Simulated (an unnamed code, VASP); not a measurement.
## One calculation of NaLu, two programs

```
Na Lu
1.0
     3.92586    0.00000    0.00000
     0.00000    3.92586    0.00000
     0.00000    0.00000    3.92586
Na Lu
1 1
Direct
  0.00000 0.00000 0.00000
  0.50000 0.50000 0.50000
```

Change from the starting cell: species swapped into the SrTl type (Pm-3m, No. 221).

Alike in both runs: functional PBE; k mesh 6 × 6 × 6; occupations gaussian, width 0.1 eV; no spin polarisation.

The unnamed code relaxed the structure, and its values are those at the end. VASP's run is a single point on that final structure, the one shown.

|  | VASP | unnamed code |
| --- | --- | --- |
| version | VASP 6.6.1 | unnamed code |
| potentials or method | VASP PAW PBE potentials, release 64 (Na_pv, Lu) | scalar-relativistic, plane waves, PAW |
| plane-wave cutoff (eV) | 520 | 420 |
| valence electrons in the cell | 32 | 34 |

|  | VASP | unnamed code | unnamed code less VASP |
| --- | --- | --- | --- |
| gap on the k mesh at the Fermi level (eV) | none | none | - |
| pressure (GPa) | 0.3 | 0.3 | -0.05 |

A gap of «none» marks a metal or a gap that the smearing closes. With one functional, cell and mesh, what is left measures potentials, basis and numerics. VASP's potentials hold 32 valence electrons a cell and the unnamed code's 34, so a difference there can come from the potentials and not from the codes.

Spin-orbit coupling is off throughout.

How long it took:

|  | unnamed code | VASP |
| --- | --- | --- |
| wall time | 12 s | not given |
| run on | 1 thread | 1 core |
| processor | AMD EPYC 7R43 (Zen 3) | Intel Xeon Platinum 8259CL (Skylake/Cascade Lake) |
| launch command | `dft run input.yaml --threads 1 --pin off --max-ram 2048MiB --backend cpu --events-out ev --progress --plain --runs-dir out` | `mpirun -np 1 vasp_std > vasp.out` |

Each run was timed once on a host shared with other jobs, which can slow it. The unnamed code's time covers its whole relaxation, of 5 steps. The unnamed code was a development build. These times show the scale of the cost.
